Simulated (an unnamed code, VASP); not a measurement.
This is a calculation of KFeAs2 for VASP 6.6.1.

INCAR

```
PREC = Accurate ; ENCUT = 520
EDIFF = 1E-6 ; ISMEAR = -1
SIGMA = 0.05 ; LREAL = F
LASPH = T ; NELM = 150
ALGO = Normal ; ISIF = 2
LWAVE = F ; LCHARG = T
ISPIN = 2 ; MAGMOM = 0 0 3 0
LORBIT = 11 ; LMAXMIX = 4
GGA = PE ; LELF = T
LVHAR = T ; NBANDS = 26
```

KPOINTS

```
regular mesh
0
Gamma
  9 9 9
```

Contents of POSCAR:

```
KFeAs2
1.0
   -2.0192086059      2.0192086059      6.5082080182
    2.0192086059     -2.0192086059      6.5082080182
    2.0192086059      2.0192086059     -6.5082080182
As Fe K
2 1 1
Direct
    0.3307380000      0.3307380000      0.0000000000
    0.6692620000      0.6692620000      0.0000000000
    0.2500000000      0.7500000000      0.5000000000
    0.0000000000      0.0000000000      0.0000000000
```

Potentials or basis: VASP PAW PBE potentials, release 64 (As, Fe, K_sv).

Run with:

```sh
$ cat potpaw_PBE.64/As/POTCAR potpaw_PBE.64/Fe/POTCAR potpaw_PBE.64/K_sv/POTCAR > POTCAR
$ mpirun -np 1 vasp_std > vasp.out
```

Problem. Translate it to the unnamed code. Potentials there: unnamed-code PAW.

Solution. As run (the cutoff follows the program's own potentials):

input.yaml

```yaml
crystal:
  lattice:
    - [-2.0192086059, 2.0192086059, 6.5082080182]
    - [2.0192086059, -2.0192086059, 6.5082080182]
    - [2.0192086059, 2.0192086059, -6.5082080182]
  atoms:
    - { symbol: As, position: [0.330738, 0.330738, 0.0] }
    - { symbol: As, position: [0.669262, 0.669262, 0.0] }
    - { symbol: Fe, position: [0.25, 0.75, 0.5], spin: 3.0 }
    - { symbol: K, position: [0.0, 0.0, 0.0] }
hamiltonian:
  xc: pbe
  pseudopotentials: { kind: paw }
magnetization:
  spin_polarized: true
kpoints:
  mp_grid: { grid: [9, 9, 9] }
scf:
  occupations: { method: fermi_dirac, width: 0.05 }
output:
  forces: true
  stress: true
  eigenvalues: true
```

Potentials or basis: unnamed-code PAW.

Run with:

```bash
$ dft run input.yaml --threads 2 --pin off --max-ram 5120MiB --backend cpu --events-out ev --progress --plain --runs-dir out
```

Both were run:

|  | VASP | unnamed code | unnamed code less VASP |
| --- | --- | --- | --- |
| gap on the k mesh at the Fermi level (eV) | none | none | - |
| pressure (GPa) | -2.5 | -2.6 | -0.03 |
| traceless stress, the component that is largest in VASP (GPa) | 0.42 | 0.46 | +0.035 |
| rms of the force components (eV/Å) | 0.128 | 0.126 | -0.0014 |
| net moment per atom (μB) | 0.17 | 0.17 | +0.001 |
| size of the moment on the site where the two differ most (μB) | 0.82 | 0.79 | -0.034 |

Site moments also hang on the region over which each program counts them. Atom by atom the forces differ by 0.001 eV/Å (rms over components). A gap of «none» marks a metal or a gap that the smearing closes. With one functional, cell and mesh, what is left measures potentials, basis and numerics. VASP's potentials hold 27 valence electrons a cell and the unnamed code's 55, so a difference there can come from the potentials and not from the codes.

Run times:

- unnamed code: 43 s of wall time on 2 threads of an Arm Neoverse V2, started by `dft run input.yaml --threads 2 --pin off --max-ram 5120MiB --backend cpu --events-out ev --progress --plain --runs-dir out`.

Each time is that of a single run on a host shared with other jobs, which can slow it. A run may also have computed things that aren't shown. The unnamed code was a development build.
